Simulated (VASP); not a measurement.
Write the native input for VASP 6.6.1 that does the following.

```yaml
Task: single point
Functional: PBE
Potentials_or_basis: VASP PAW PBE potentials, release 64 (C, Si)
Cutoff: 520 eV
k_mesh: 2 × 2 × 2
Occupations: gaussian, width 0.05 eV
Spin: collinear spin, zero start
Dipole_correction: no
Further_INCAR_settings: LREAL = Auto; ALGO = Normal; EDIFF = 1e-07; NBANDS = 147
```

The structure of SiC54 (a cell with a defect) lies in POSCAR:

```
SiC54
1.0
    0.0000000000      5.3501100000      5.3501100000
    5.3501100000      0.0000000000      5.3501100000
    5.3501100000      5.3501100000      0.0000000000
C Si
54 1
Direct
   -0.0019820701      0.0002732515      0.0013711157
   -0.0000731532     -0.0015305536      0.3353830536
   -0.0063564128      0.0038213601      0.6692983470
    0.0000476978      0.3342491149     -0.0046991535
    0.0356100453      0.3144984319      0.3352574945
   -0.0063364837      0.3331800370      0.6692760877
   -0.0000009396      0.6703584556     -0.0046366922
   -0.0000336292      0.6661407193      0.3353964520
   -0.0125166176      0.6705111389      0.6714588146
    0.3302266324     -0.0006761976      0.0036772118
    0.3357042818     -0.0077033207      0.3403648131
    0.3298184681      0.0002290970      0.6696493946
    0.3296589511      0.3289384999      0.0124004016
    0.3356990798      0.3315289175      0.3403823321
    0.3098486581      0.3349573498      0.6829061904
    0.3302382307      0.6666844246      0.0036914579
    0.3009416705      0.6771011853      0.3448359302
    0.3098092390      0.6722130637      0.6829780599
    0.6645963894      0.0002639617      0.0004238827
    0.6691920777     -0.0006230885      0.3320016881
    0.6609461025      0.0074149742      0.6644302316
    0.6646286068      0.3346137128      0.0004672461
    0.7369809654      0.3206641657      0.2979355822
    0.6435259154      0.3326549361      0.6911015058
    0.6612065802      0.6696542507     -0.0006722060
    0.7370701291      0.6444413520      0.2978089601
    0.6609698577      0.6671454332      0.6644112253
    0.0816262316      0.0833721636      0.0841271510
    0.0902023433      0.0771930011      0.4201552461
    0.0787671104      0.0843727101      0.7524276355
    0.0906316518      0.4151409707      0.0789688280
    0.0902394055      0.4123456479      0.4201457383
    0.0706575530      0.4182506010      0.7564936466
    0.0816503261      0.7507988777      0.0841433467
    0.0676490549      0.7557619735      0.4208132908
    0.0706127953      0.7545562968      0.7565282054
    0.4155990596      0.0780770281      0.0898844397
    0.4199257517      0.0797449796      0.4205050025
    0.4100544349      0.0856068266      0.7530255692
    0.4156272308      0.4163557589      0.0899093011
    0.3692040220      0.4323262999      0.4406771869
    0.3960297708      0.4136438337      0.7766438467
    0.4096779853      0.7503971903      0.0894352790
    0.3692838404      0.7576322960      0.4406374471
    0.4100670855      0.7512273576      0.7530482356
    0.7482354328      0.0841001815      0.0834770439
    0.7577271971      0.0854025678      0.4119494974
    0.7412413819      0.0883563212      0.7520453279
    0.7532292330      0.4193172908      0.0717283952
    0.8348364279      0.4215739528      0.3221169401
    0.7412794039      0.4182885594      0.7520553066
    0.7531195607      0.7557056668      0.0716789467
    0.7577485593      0.7448912025      0.4119397318
    0.7396593325      0.7553531618      0.7495523486
    0.5555134299      0.4933046416      0.4577190410
```

These files were run (other wordings do the same):

INCAR

```
PREC     = Accurate       # precision mode
ENCUT    = 520            # plane-wave cutoff, eV
EDIFF    = 1E-7           # SCF threshold, eV
ISMEAR   = 0              # smearing method
SIGMA    = 0.05           # smearing width, eV
LREAL    = Auto         
LASPH    = T              # aspherical terms in the spheres
NELM     = 150            # most SCF steps
ALGO     = Normal         # electronic algorithm
ISIF     = 2              # what is computed and relaxed
LWAVE    = F              # write WAVECAR
LCHARG   = F              # write CHGCAR
ISPIN    = 2              # spin polarisation
MAGMOM   = 0 0 0 0 0 0 0 0 0 0 0 0 0 0 0 0 0 0 0 0 0 0 0 0 0 0 0 0 0 0 0 0 0 0 0 0 0 0 0 0 0 0 0 0 0 0 0 0 0 0 0 0 0 0 0 # initial moments
LORBIT   = 11             # projections on sites
GGA      = PE             # functional
NBANDS   = 147            # bands
```

KPOINTS

```
Automatic mesh
0
Gamma
  2 2 2
```

Potentials or basis: VASP PAW PBE potentials, release 64 (C, Si).

Launch:

```bash
$ cat potpaw_PBE.64/C/POTCAR potpaw_PBE.64/Si/POTCAR > POTCAR
$ mpirun -np 1 vasp_std > vasp.out
```

It gave:

```json
{
  "Pressure": "28.9 GPa",
  "Largest force": "0.100 eV/Å",
  "Band gap on the k mesh": "0.19 eV",
  "Net moment": "0.00 μB per cell",
  "Valence electrons inside the program's atomic spheres": "C 2.58, 2.61, 2.76, 2.57, 2.60, 2.65, 2.62, 2.55, 2.56, 2.79, 2.66, 2.59, 2.69, 2.74, 2.87 (each value once); Si 1.95"
}
```

Caveat: the k points lie up to 0.51 Å⁻¹ apart.

Run time: 50 min on 1 thread of Oxide Virtual Turin-like Processor (shared host), peak memory 0.8 GiB.
